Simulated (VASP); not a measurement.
## Cr: single point with PBEsol

Cr:

```
Cr
1.0
    -1.40781    1.40781    1.40781
     1.40781   -1.40781    1.40781
     1.40781    1.40781   -1.40781
Cr
1
Cartesian
  0.0000 0.0000 0.0000
```

| Quantity | Value |
| --- | --- |
| Program | VASP 6.6.1 |
| Task | single point |
| Functional | PBEsol |
| Potentials or basis | VASP PAW PBE potentials, release 64 (Cr_pv) |
| Cutoff | 500 eV |
| k mesh | 10 × 10 × 10 |
| Occupations | methfessel-paxton, width 0.05 eV |
| Spin | collinear spin, ferromagnetic start |
| Starting moments | [3.0] μB |
| Dipole correction | no |
| Further INCAR settings | ALGO = Normal; EDIFF = 1e-06; NBANDS = 16 |

| Quantity | Value |
| --- | --- |
| Pressure | -0.7 GPa |
| Band gap on the k mesh | zero (filled and empty bands overlap) |
| Net moment | 0.00 μB per cell |
| Valence electrons inside the program's atomic spheres | Cr 11.13 |

Levels at points of the mesh, in eV from the Fermi level:
Spin up:
```
           k point  band 3  band 4  band 5  band 6  band 7  band 8  band 9  band 10
(0.00, 0.00, 0.00)  -42.62   -8.08   -1.04   -1.04   -1.04    1.08    1.08     7.01
(0.50, 0.00, 0.00)  -42.63   -4.71   -2.67    1.10    1.13    1.44    2.91     7.00
(0.50, 0.50, 0.50)  -43.33   -4.64   -4.64    2.50    2.50    2.50    7.01    10.81
```
Spin down:
```tsv
k point	band 3	band 4	band 5	band 6	band 7	band 8	band 9	band 10
(0.00, 0.00, 0.00)	-42.62	-8.08	-1.04	-1.04	-1.04	1.08	1.08	7.01
(0.50, 0.00, 0.00)	-42.63	-4.71	-2.67	1.10	1.13	1.44	2.91	7.01
(0.50, 0.50, 0.50)	-43.33	-4.64	-4.64	2.50	2.50	2.50	7.01	10.81
```

It took 16 s on 1 thread of Intel(R) Xeon(R) Processor (Emerald Rapids), with other jobs on the host, peak memory 0.13 GiB.

Caveat: an empty level that is flat over the whole mesh can mark a ghost state of the potentials, or a narrow d or f band; the moments typed at the start vanished in this run; the PAW data sets were made with another functional, which shifts forces and pressure a little.
